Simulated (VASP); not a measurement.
Write the native input for VASP 6.6.1 that does the following.

| Quantity | Value |
| --- | --- |
| Task | single point |
| Functional | LDA |
| Potentials or basis | VASP PAW LDA potentials, release 64 (Ga_d, Sb) |
| Cutoff | 500 eV |
| k mesh | 5 × 5 × 5 |
| Occupations | gaussian, width 0.01 eV |
| Spin | no spin polarisation |
| Dipole correction | no |
| Further INCAR settings | ALGO = Normal; EDIFF = 1e-06; NBANDS = 16 |

The structure of GaSb lies in POSCAR:

```
GaSb
1.0
    0.0000000000      3.0238950333      3.0238950333
    3.0238950333      0.0000000000      3.0238950333
    3.0238950333      3.0238950333      0.0000000000
Ga Sb
1 1
Direct
    0.0000000000      0.0000000000      0.0000000000
    0.2500000000      0.2500000000      0.2500000000
```

These files were run (other wordings do the same):

INCAR

```
SYSTEM = GaSb
  ALGO = Normal
  EDIFF = 1E-6
  ENCUT = 500
  GGA_COMPAT = .False.
  ISIF = 2
  ISMEAR = 0
  LASPH = .True.
  LCHARG = .False.
  LREAL = .False.
  LWAVE = .False.
  NBANDS = 16
  NELM = 120
  PREC = Accurate
  SIGMA = 0.01
```

KPOINTS

```
k-points
0
Gamma
  5 5 5
  0 0 0
```

Potentials or basis: VASP PAW LDA potentials, release 64 (Ga_d, Sb).

Run with:

```sh
$ cat potpaw_LDA.64/Ga_d/POTCAR potpaw_LDA.64/Sb/POTCAR > POTCAR
$ mpirun -np 1 vasp_std > vasp.out
```

It gave:

The pressure is 0.2 GPa and the band gap on the k mesh is 0.12 eV.

Caveat: semilocal functionals underestimate gaps, and a narrow one can read as zero; spin-orbit coupling is left out, which moves the levels of the heavy elements; an odd mesh through Γ misses points on the zone boundary, where band edges can lie.

Run time: 3.9 s on 1 thread of Intel Xeon 8481C, on a shared host, peak memory 0.15 GiB.
